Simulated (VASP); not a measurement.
# SnSeO in VASP: settings compared

The runs below take SnSeO through single point, with PBE, r2SCAN.

Program: VASP 6.6.1. These are calculated values, not measurements. Logs are shortened: lines on timing, memory, paths and dates and some standing lists are left out, and cuts for length are marked.

### Step 1. The cell of the first run

The cell holds a slab with vacuum, 3 atoms: a = 3.413 Å, b = 3.413 Å, c = 29.709 Å, α = 90.00°, β = 90.00°, γ = 120.00°.

### Step 2. Single point, PBE

Input file INCAR:

```
PREC     = Accurate       # precision mode
ENCUT    = 520            # plane-wave cutoff, eV
EDIFF    = 1E-6           # SCF threshold, eV
ISMEAR   = -1             # smearing method
SIGMA    = 0.02           # smearing width, eV
LREAL    = False          # projectors in reciprocal space
LASPH    = True           # aspherical terms in the spheres
NELM     = 100            # most SCF steps
ALGO     = Normal         # electronic algorithm
ISIF     = 2              # what is computed and relaxed
LWAVE    = False          # write WAVECAR
LCHARG   = False          # write CHGCAR
LDIPOL   = True         
IDIPOL   = 3            
DIPOL    = 0.5 0.5 0.303
GGA      = PE             # functional
NBANDS   = 20             # bands
```

Input file KPOINTS:

```
Automatic mesh
0
Gamma
  12 12 1
```

Input file POSCAR:

```
SnSeO
1.0
    3.4132070296      0.0000000000      0.0000000000
   -1.7066035148      2.9559239960      0.0000000000
    0.0000000000      0.0000000000     29.7091691608
Sn O Se
1 1 1
Direct
    0.3333333333      0.6666666667      0.3123265654
    0.6666666667      0.3333333333      0.3466445680
    0.6666666667      0.3333333333      0.2498392023
```

Potentials or basis: VASP PAW PBE potentials, release 64 (Sn_d, O, Se).

Run with:

```console
cat potpaw_PBE.64/Sn_d/POTCAR potpaw_PBE.64/O/POTCAR potpaw_PBE.64/Se/POTCAR > POTCAR
mpirun -np 1 vasp_std > vasp.out
```

OUTCAR:

```text
PREC = Accurate
   ENCUT = 520
   EDIFF = 1E-6
   ISMEAR = -1
   LREAL = False
   LASPH = True
   NELM = 100
   ISIF = 2
   GGA = PE

 ion  position               nearest neighbor table
   1  0.333  0.667  0.312-   2 2.22   2 2.22   2 2.22   3 2.71   3 2.71   3 2.71
   2  0.667  0.333  0.347-   1 2.22   1 2.22   1 2.22
   3  0.667  0.333  0.250-   1 2.71   1 2.71   1 2.71

  LATTYP: Found a hexagonal cell.
 ALAT       =     3.4132070296
 C/A-ratio  =     8.7041802338

  Lattice vectors:

 A1 = (   3.4132070296,   0.0000000000,   0.0000000000)
 A2 = (  -1.7066035148,   2.9559239960,   0.0000000000)
 A3 = (   0.0000000000,   0.0000000000,  29.7091691608)

Analysis of symmetry for initial positions (statically):
=====================================================================
 Subroutine PRICEL returns:
 Original cell was already a primitive cell.

 Routine SETGRP: Setting up the symmetry group for a
 hexagonal supercell.

 Subroutine GETGRP returns: Found  6 space group operations
 (whereof  6 operations were pure point group operations)
 out of a pool of 24 trial point group operations.

The static configuration has the point symmetry C_3v.

Analysis of symmetry for dynamics (positions and initial velocities):
=====================================================================
 Subroutine PRICEL returns:
 Original cell was already a primitive cell.

 Routine SETGRP: Setting up the symmetry group for a
 hexagonal supercell.

 Subroutine GETGRP returns: Found  6 space group operations
 (whereof  6 operations were pure point group operations)
 out of a pool of 24 trial point group operations.

The dynamic configuration has the point symmetry C_3v.

 Subroutine INISYM returns: Found  6 space group operations
 (whereof  6 operations are pure point group operations),
 and found     1 'primitive' translations

----------------------------------------------------------------------------------------

                                     Primitive cell

  volume of cell :     299.7412

  direct lattice vectors                    reciprocal lattice vectors
     3.413207030  0.000000000  0.000000000     0.292979591  0.169151846  0.000000000
    -1.706603515  2.955923996  0.000000000     0.000000000  0.338303692  0.000000000
     0.000000000  0.000000000 29.709169161     0.000000000  0.000000000  0.033659642

  length of vectors
     3.413207030  3.413207030 29.709169161     0.338303692  0.338303692  0.033659642

  position of ions in fractional coordinates (direct lattice)
     0.333333333  0.666666667  0.312326565
     0.666666667  0.333333333  0.346644568
     0.666666667  0.333333333  0.249839202

  ion indices of the primitive-cell ions
   primitive index   ion index
                 1           1
                 2           2
                 3           3

----------------------------------------------------------------------------------------

 KPOINTS: Automatic mesh

Automatic generation of k-mesh.
 Grid dimensions read from file:
 generate k-points for:   12   12    1

 Generating k-lattice:

  Cartesian coordinates                     Fractional coordinates (reciprocal lattice)
     0.024414966  0.014095987  0.000000000     0.083333333 -0.000000000  0.000000000
     0.000000000  0.028191974  0.000000000     0.000000000  0.083333333  0.000000000
     0.000000000  0.000000000  0.033659642     0.000000000  0.000000000  1.000000000

  Length of vectors
     0.028191974  0.028191974  0.033659642

  Shift w.r.t. Gamma in fractional coordinates (k-lattice)
     0.000000000  0.000000000  0.000000000

 Subroutine IBZKPT returns following result:
 ===========================================

 Found     19 irreducible k-points:

 Following reciprocal coordinates:
            Coordinates               Weight
  0.000000  0.000000  0.000000      1.000000
  0.083333  0.000000  0.000000      6.000000
  0.166667  0.000000  0.000000      6.000000
  0.250000  0.000000  0.000000      6.000000
  0.333333  0.000000  0.000000      6.000000
  0.416667  0.000000  0.000000      6.000000
[... 11 lines left out ...]
  0.333333  0.250000  0.000000     12.000000
  0.333333  0.333333  0.000000      2.000000
   k-points           NKPTS =     19   k-points in BZ     NKDIM =     19   number of bands    NBANDS=     20
   number of dos      NEDOS =    301   number of ions     NIONS =      3
   total plane-waves  NPLWV = 175616
   dimension x,y,z NGX =    28 NGY =   28 NGZ =  224
   dimension x,y,z NGXF=    56 NGYF=   56 NGZF=  448
   ions per type =               1   1   1
   NGX,Y,Z   is equivalent  to a cutoff of  13.64, 13.64, 12.53 a.u.
   NGXF,Y,Z  is equivalent  to a cutoff of  27.28, 27.28, 25.07 a.u.
 SYSTEM =  unknown system
   PREC   = accura    normal or accurate (medium, high low for compatibility)
   ISTART =      0    job   : 0-new  1-cont  2-samecut
   ICHARG =      2    charge: 1-file 2-atom 10-const
   ISPIN  =      1    spin polarized calculation?
   LNONCOLLINEAR =      F non collinear calculations
   LSORBIT =      F    spin-orbit coupling
   LASPH  =      T    aspherical Exc in radial PAW
   ENCUT  =  520.0 eV  38.22 Ry    6.18 a.u.   6.35  6.35 55.24*2*pi/ulx,y,z
   NELM   =    100;   NELMIN=  2; NELMDL= -5     # of ELM steps
   EDIFF  = 0.1E-05   stopping-criterion for ELM
   LREAL  =      F    real-space projection
   EDIFFG = 0.1E-04   stopping-criterion for IOM
   NSW    =      0    number of steps for IOM
   IBRION =     -1    ionic relax: 0-MD 1-quasi-New 2-CG
   NFREE  =      0    steps in history (QN), initial steepest desc. (CG)
   ISIF   =      2    stress and relaxation
   ISYM   =      2    0-nonsym 1-usesym 2-fastsym
   POTIM  = 0.5000    time-step for ionic-motion
   TEBEG  =    0.0;   TEEND  =   0.0 temperature during run
   PSTRESS=    0.0 pullay stress
   NELECT =      26.0000    total number of electrons
   NUPDOWN=      -1.0000    fix difference up-down
   EMIN   =  10.00;   EMAX   =-10.00  energy-range for DOS
   EFERMI =   0.00;   METHOD = LEGACY
   ISMEAR =    -1;   SIGMA  =   0.02  broadening in eV -4-tet -1-fermi 0-gaus
   EFERMI_NEDOS =   21; number of points for ismear=-14 and -15
   IALGO  =     38    algorithm
   IMIX   =      4    mixing-type and parameters
     AMIX     =   0.40;   BMIX     =  1.00
     AMIX_MAG =   1.60;   BMIX_MAG =  1.00
  volume/ion in A,a.u.               =      99.91       674.25
  Fermi-wavevector in a.u.,A,eV,Ry     =   0.724687  1.369460  7.145389  0.525171
  Thomas-Fermi vector in A             =   1.815219
   LORBIT       =      0    0 simple, 1 ext, 2 COOP (PROOUT), +10 PAW based schemes
   GGA     = PE    functional components
   LHFCALC =     F    Hartree Fock is set to
   AEXX    =    0.0000 exact exchange contribution
   IVDW    =     0    specifies the selected vdW correction
   LEPSILON=     F    determine dielectric tensor
   LRPA    =     F    only Hartree local field effects (RPA)
 non-spin polarized calculation
  energy-cutoff  :      520.00
  volume of cell :      299.74
 maximum number of plane-waves:      8111
 NGX is ok and might be reduce to    28
   NGX = 13   NGY = 13   NGZ =111

 number of electron      26.0000005 magnetization

 dipolmoment           0.000000      0.000000      0.044339 electrons x Angstroem

 Free energy of the ion-electron system (eV)
  ---------------------------------------------------
  ext. energy  EPLUGINS =         0.00000000
  ---------------------------------------------------
  free energy    TOTEN  =       -13.43141272 eV

  energy without entropy =      -13.42845746  energy(sigma->0) =      -13.42993509

 E-fermi :  -3.3418     XC(G=0):  -2.2830

 val. band max:       -3.3456214537   @ k =   0.0833   0.0833   0.0000
 cond. band min:      -3.2834286463   @ k =   0.1667   0.0000   0.0000
 fundamental gap:      0.0621928074
 Fermi energy:        -3.3418347264

 k-point     1 :       0.0000    0.0000    0.0000
  band No.  band energies     occupation
      1     -25.6731      2.00000
      2     -25.6731      2.00000
      3     -25.6473      2.00000
      4     -25.5378      2.00000
      5     -25.5378      2.00000
      6     -22.4044      2.00000
[... 12 lines left out ...]
     19       2.6345      0.00000
     20       2.6345      0.00000

 k-point     2 :       0.0833    0.0000    0.0000
  band No.  band energies     occupation
      1     -25.6946      2.00000
      2     -25.6635      2.00000
      3     -25.6314      2.00000
      4     -25.5479      2.00000
      5     -25.5394      2.00000
      6     -22.3478      2.00000
[... 12 lines left out ...]
     19       2.5022      0.00000
     20       2.7784      0.00000

 k-point     3 :       0.1667    0.0000    0.0000
  band No.  band energies     occupation
      1     -25.7374      2.00000
      2     -25.6372      2.00000
      3     -25.6103      2.00000
      4     -25.5677      2.00000
      5     -25.5436      2.00000
      6     -22.1905      2.00000
[... 12 lines left out ...]
     19       2.8713      0.00000
     20       3.0531      0.00000

 k-point     4 :       0.2500    0.0000    0.0000
  band No.  band energies     occupation
      1     -25.7921      2.00000
      2     -25.6188      2.00000
      3     -25.6011      2.00000
      4     -25.5584      2.00000
      5     -25.5493      2.00000
      6     -21.9673      2.00000
[... 314 lines left out ...]
 k-point    18 :       0.3333    0.2500    0.0000
  band No.  band energies     occupation
      1     -25.8642      2.00000
      2     -25.6327      2.00000
      3     -25.5919      2.00000
      4     -25.5747      2.00000
      5     -25.5089      2.00000
      6     -21.3852      2.00000
[... 12 lines left out ...]
     19       5.5523      0.00000
     20       5.8047      0.00000

 k-point    19 :       0.3333    0.3333    0.0000
  band No.  band energies     occupation
      1     -25.8615      2.00000
      2     -25.6215      2.00000
      3     -25.5979      2.00000
      4     -25.5840      2.00000
      5     -25.5113      2.00000
      6     -21.3492      2.00000
[... 12 lines left out ...]
     19       5.9813      0.00000
     20       6.2965      0.00000

------------------------ aborting loop because EDIFF is reached ----------------------------------------

 vacuum level on the upper side and lower side of the slab       (xc-potential included)         0.384        -0.397

  FORCE on cell =-STRESS in cart. coord.  units (eV):
  Direction    XX          YY          ZZ          XY          YZ          ZX
  --------------------------------------------------------------------------------------
  -------------------------------------------------------------------------------------
  Total        1.0674305      1.0674305      1.4086840     -0.0000000     -0.0000000     -0.0000000
  in kB        5.7056322      5.7056322      7.5297014     -0.0000000     -0.0000000     -0.0000000
  external PRESSURE =       6.3136552 kB  Pullay stress =       0.0000000 kB

 VOLUME and BASIS-vectors are now :
 -----------------------------------------------------------------------------
  energy-cutoff  :      520.00
  volume of cell :      299.74
      direct lattice vectors                 reciprocal lattice vectors
     3.413207030  0.000000000  0.000000000     0.292979591  0.169151846  0.000000000
    -1.706603515  2.955923996  0.000000000     0.000000000  0.338303692  0.000000000
     0.000000000  0.000000000 29.709169161     0.000000000  0.000000000  0.033659642

 POSITION                                       TOTAL-FORCE (eV/Angst)
 -----------------------------------------------------------------------------------
     -0.00000      1.97062      9.27896         0.000000      0.000000      0.320205
      1.70660      0.98531     10.29852        -0.000000     -0.000000      0.294978
      1.70660      0.98531      7.42252         0.000000     -0.000000     -0.615183
 -----------------------------------------------------------------------------------
    total drift:                               -0.000000     -0.000000      0.000743

  FREE ENERGIE OF THE ION-ELECTRON SYSTEM (eV)
  ---------------------------------------------------
  free  energy   TOTEN  =       -13.4314127233 eV

  energy  without entropy=      -13.4284574633  energy(sigma->0) =      -13.42993509

 vacuum level on the upper side and lower side of the slab         2.549         1.754
```

It took 3.3 min on 1 thread of Oxide Virtual Turin-like, shared host; peak memory 0.45 GiB.

What came out:

```yaml
Free_energy: -13.4314 eV
Largest_force: 0.615 eV/Å
Band_gap_on_the_k_mesh: zero (band 13 reaches -2.90 eV, above the bottom of band 14 at -3.35 eV)
```

Forces in eV/Å, atoms in the order of the input:
```
Sn   0.000  0.000  0.320
O    0.000  0.000  0.295
Se   0.000  0.000 -0.615
```

Levels at points of the mesh, in eV from the Fermi level:
```
           k point  band 11  band 12  band 13  band 14  band 15  band 16
(0.00, 0.00, 0.00)    -2.38    -1.06     0.44     0.44     3.87     4.90
(0.50, 0.00, 0.00)    -4.39    -1.42    -0.92     0.45     2.00     4.76
```

Caveat: spin-orbit coupling is left out, which moves the levels of the heavy elements.

(Part 1 of 2 ends here.)
